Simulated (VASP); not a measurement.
**ZrC: single point with PBE**

The system is ZrC.

```xyz
2
Lattice="0.0000 2.3650 2.3650 2.3650 0.0000 2.3650 2.3650 2.3650 0.0000" Properties=species:S:1:pos:R:3 pbc="T T T"
Zr    2.3650    2.3650    2.3650
C     0.0000    0.0000    0.0000
```

| Property | Result |
| --- | --- |
| Program | VASP 6.6.1 |
| Task | single point |
| Functional | PBE |
| Potentials or basis | VASP PAW PBE potentials, release 64 (Zr_sv, C) |
| Cutoff | 600 eV |
| k mesh | 15 × 15 × 15 |
| Occupations | fermi-dirac, width 0.02 eV |
| Spin | no spin polarisation |
| Dipole correction | no |
| Further INCAR settings | ALGO = Normal; EDIFF = 1e-06; NBANDS = 15 |

| Item | Value |
| --- | --- |
| Pressure | -2.8 GPa |
| Band gap on the k mesh | zero (bands 8 and 9 overlap by 1.29 eV) |

Levels at points of the mesh, in eV from the Fermi level:
| k point | band 6 | band 7 | band 8 | band 9 | band 10 | band 11 |
| --- | --- | --- | --- | --- | --- | --- |
| (0.00, 0.00, 0.00) | 0.94 | 0.94 | 0.94 | 1.10 | 1.10 | 1.10 |

Wall time 100 s on 1 thread of Intel Xeon 8259CL, with other jobs on the host, peak memory 0.2 GiB.
